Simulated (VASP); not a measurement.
Set up this calculation in VASP 6.6.1, as the native input.

| Property | Result |
| --- | --- |
| Task | single point |
| Functional | PBE |
| Potentials or basis | VASP PAW PBE potentials, release 64 (P) |
| Cutoff | 520 eV |
| k mesh | 18 × 18 × 18 |
| Occupations | gaussian, width 0.1 eV |
| Spin | no spin polarisation |
| Dipole correction | no |
| Further INCAR settings | ALGO = Normal; EDIFF = 1e-07; NBANDS = 12 |

The structure of P lies in POSCAR:

```
P
1.0
    1.7519005944      1.0114602798      3.2124248658
   -1.7519005944      1.0114602798      3.2124248658
    0.0000000000     -2.0229205596      3.2124248658
P
2
Direct
    0.2261889440      0.2261889440      0.2261889440
    0.7738110560      0.7738110560      0.7738110560
```

The input as run:

INCAR

```
PREC     = Accurate       # precision mode
ENCUT    = 520            # plane-wave cutoff, eV
EDIFF    = 1E-7           # SCF threshold, eV
ISMEAR   = 0              # smearing method
SIGMA    = 0.1            # smearing width, eV
LREAL    = False          # projectors in reciprocal space
LASPH    = True           # aspherical terms in the spheres
NELM     = 80             # most SCF steps
ALGO     = Normal         # electronic algorithm
ISIF     = 2              # what is computed and relaxed
LWAVE    = False          # write WAVECAR
LCHARG   = False          # write CHGCAR
GGA      = PE             # functional
NBANDS   = 12             # bands
```

KPOINTS

```
regular mesh
0
Gamma
  18 18 18
```

Potentials or basis: VASP PAW PBE potentials, release 64 (P).

The run is started by

```bash
$ cat potpaw_PBE.64/P/POTCAR > POTCAR
$ mpirun -np 1 vasp_std > vasp.out
```

It gave:

```
Pressure               : -2.4 GPa
Largest force          : 0.040 eV/Å
Band gap on the k mesh : zero (bands 5 and 6 overlap by 0.78 eV)
```

Run time: 3.5 min on 1 thread of Intel(R) Xeon(R) 6975P-C (Granite Rapids), on a shared host, peak memory 0.29 GiB.
